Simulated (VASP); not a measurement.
Set up this calculation in VASP 6.6.1, as the native input.

```yaml
Task: electric field gradients
Functional: PBE
Potentials_or_basis: VASP PAW PBE potentials, release 64 (K_sv, Cl)
Cutoff: 520 eV
k_mesh: 11 × 11 × 11
Occupations: fermi-dirac, width 0.03 eV
Spin: no spin polarisation
Dipole_correction: no
Further_INCAR_settings: ALGO = Normal; EDIFF = 1e-08; NBANDS = 15
```

The structure of KCl (zincblende type) lies in POSCAR:

```
KCl
1.0
    0.0000000000      3.5303692034      3.5303692034
    3.5303692034      0.0000000000      3.5303692034
    3.5303692034      3.5303692034      0.0000000000
K Cl
1 1
Direct
    0.0000000000      0.0000000000      0.0000000000
    0.2500000000      0.2500000000      0.2500000000
```

One way to write it, as run:

INCAR

```
PREC = Accurate ; ENCUT = 520
EDIFF = 1E-8 ; ISMEAR = -1
SIGMA = 0.03 ; LREAL = False
LASPH = True ; NELM = 100
ALGO = Normal ; ISIF = 2
LWAVE = False ; LCHARG = False
GGA = PE ; LEFG = True
NBANDS = 15
```

KPOINTS

```
regular mesh
0
Gamma
  11 11 11
```

Potentials or basis: VASP PAW PBE potentials, release 64 (K_sv, Cl).

Launch:

```bash
$ cat potpaw_PBE.64/K_sv/POTCAR potpaw_PBE.64/Cl/POTCAR > POTCAR
$ mpirun -np 1 vasp_std > vasp.out
```

It gave:

The pressure is 0.1 GPa and the band gap on the k mesh is 4.73 eV (least direct gap 4.77 eV). The largest electric field gradient by atom is under 0.05 V/Å² on every atom.

Caveat: an odd mesh through Γ misses points on the zone boundary, where band edges can lie.

Wall time 91 s on 1 thread of Intel(R) Xeon(R) Platinum 8259CL CPU @ 2.50GHz (Skylake/Cascade Lake), with other jobs on the host, peak memory 0.27 GiB.
